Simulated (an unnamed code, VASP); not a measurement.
# One calculation of Ru, two programs

```
Ru
1.0
     2.69169    0.00000    0.00000
    -1.34585    2.33107    0.00000
     0.00000    0.00000    4.25174
Ru
2
Direct
  0.33333 0.66667 0.25000
  0.66667 0.33333 0.75000
```

Alike in both runs: functional PBEsol; k mesh 18 × 18 × 10; occupations fermi-dirac, width 0.15 eV; no spin polarisation.

The unnamed code relaxed the structure, and its values are those at the end. VASP's run is a single point on that final structure, the one shown.

```csv
,VASP,unnamed code
version,VASP 6.6.1,unnamed code
potentials or method,"VASP PAW PBE potentials, release 64 (Ru_pv)","scalar-relativistic, plane waves, PAW"
plane-wave cutoff (eV),520,420
valence electrons in the cell,28,32
```

```csv
,VASP,unnamed code,unnamed code less VASP
gap on the k mesh at the Fermi level (eV),none,none,-
pressure (GPa),0.0,0.0,+0.04
```

VASP's potentials were made for PBE, not for PBEsol. A gap of «none» marks a metal or a gap that the smearing closes. VASP's potentials hold 28 valence electrons a cell and the unnamed code's 32, so a difference there can come from the potentials and not from the codes.

Run times:

- unnamed code: 28 s of wall time on 1 thread of an Arm Neoverse V2, started by `dft run input.yaml --threads 1 --pin off --max-ram 2560MiB --backend cpu --events-out ev --progress --plain --runs-dir out`.

Each time is that of a single run on a shared host, so it is rough. The unnamed code's time covers its whole relaxation, of 5 steps. The unnamed code was a development build. These times show the scale of the cost.
